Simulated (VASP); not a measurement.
B7I:

```
B I
1.0
    -3.10040    3.10040    3.10040
     3.10040   -3.10040    3.10040
     3.10040    3.10040   -3.10040
B I
7 1
Direct
  0.50000 0.50000 0.50000
  0.00000 0.00000 0.50000
  0.00000 0.50000 0.00000
  0.50000 0.00000 0.00000
  0.00000 0.50000 0.50000
  0.50000 0.00000 0.50000
  0.50000 0.50000 0.00000
  0.00000 0.00000 0.00000
```

The cell was generated, and may not be a known phase.

```yaml
Program: VASP 6.6.1
Task: relaxation of cell and atoms
Functional: PBE
Potentials_or_basis: VASP PAW PBE potentials, release 64 (B, I)
Cutoff: 500 eV
k_mesh: 4 × 4 × 4
Occupations: gaussian, width 0.1 eV
Spin: no spin polarisation
```

At the start: pressure -17.8 GPa; volume 14.90 Å³/atom.

Q: How do energy, volume and symmetry change on relaxing?

A: Over 4 steps the energy falls by 440.1 meV/atom and the volume is 9.77 Å³/atom (-34.4 %); space group Im-3m (No. 229, to 0.1 Å) before and after.

The path:
| step | energy change (eV) | largest force (eV/Å) | pressure (GPa) | volume (Å³) |
| --- | --- | --- | --- | --- |
| 1 | 0.0000 | 0.0000 | -17.82 | 119.21 |
| 2 | -2.7710 | 0.0000 | -14.02 | 92.84 |
| 3 | -3.5197 | 0.0000 | -0.85 | 78.91 |
| 4 | -3.5210 | 0.0000 | 0.31 | 78.20 |

Final structure:
```cif
data_structure
_symmetry_space_group_name_H-M 'P 1'
_symmetry_Int_Tables_number 1
_cell_length_a 4.6660
_cell_length_b 4.6660
_cell_length_c 4.6660
_cell_angle_alpha 109.471
_cell_angle_beta 109.471
_cell_angle_gamma 109.471
_cell_volume 78.20
loop_
_atom_site_label
_atom_site_type_symbol
_atom_site_fract_x
_atom_site_fract_y
_atom_site_fract_z
_atom_site_occupancy
B1 B 0.50000 0.50000 0.50000 1
B2 B 0.00000 0.00000 0.50000 1
B3 B 0.00000 0.50000 0.00000 1
B4 B 0.50000 0.00000 0.00000 1
B5 B 0.00000 0.50000 0.50000 1
B6 B 0.50000 0.00000 0.50000 1
B7 B 0.50000 0.50000 0.00000 1
I1 I 0.00000 0.00000 0.00000 1
```

Caveat: the volume moved by over 15 % at a fixed basis, so the end points are rough.

The PBE cell relaxation behind this (8 atoms in its input) took 78 s on one MPI rank of Intel Xeon (Emerald Rapids). The command was `mpirun -np 1 vasp_std > vasp.out`. The host was shared with other jobs, which can slow a run.
